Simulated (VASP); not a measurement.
Input of a VASP 6.6.1 run:

The input INCAR:

```
SYSTEM = Ga2AsP
PREC = Accurate
ENCUT = 520
EDIFF = 1E-6
ISMEAR = 0
SIGMA = 0.01
LREAL = .False.
LASPH = .True.
NELM = 60
ALGO = Normal
ISIF = 2
LWAVE = .False.
LCHARG = .False.
GGA = PE
NBANDS = 26
```

File KPOINTS:

```
Automatic mesh
0
Gamma
  6 6 4
  0 0 0
```

The input POSCAR:

```
Ga2AsP
1.0
    4.0177575414      0.0000000000      0.0000000000
    0.0000000000      4.0177575414      0.0000000000
    0.0000000000      0.0000000000      5.6727410162
P Ga As
1 2 1
Direct
    0.0000000000      0.0000000000      0.0000000000
    0.0000000000      0.5000000000      0.7590371077
    0.5000000000      0.0000000000      0.2409628923
    0.5000000000      0.5000000000      0.5000000000
```

Potentials or basis: VASP PAW PBE potentials, release 64 (P, Ga_d, As).

The run is started by

```bash
$ cat potpaw_PBE.64/P/POTCAR potpaw_PBE.64/Ga_d/POTCAR potpaw_PBE.64/As/POTCAR > POTCAR
$ mpirun -np 1 vasp_std > vasp.out
```

Task: Predict the largest force.

Result: 0.003 eV/Å.

Task: What does it give for the band gap on the k mesh?

Result: 0.59 eV.

Task: What does it give for the pressure?

Result: -1.8 GPa.

Forces in eV/Å, atoms in the order of the input:
```
P    0.000  0.000  0.000
Ga   0.000  0.000  0.003
Ga   0.000  0.000 -0.003
As   0.000  0.000  0.000
```

A k mesh can miss the band edges.

Timing: the PBE single point behind this (4 atoms in its input) needed 64 s of wall time on one MPI rank of Intel Xeon 6975P-C (Granite Rapids). The host was shared, so the time is rough.
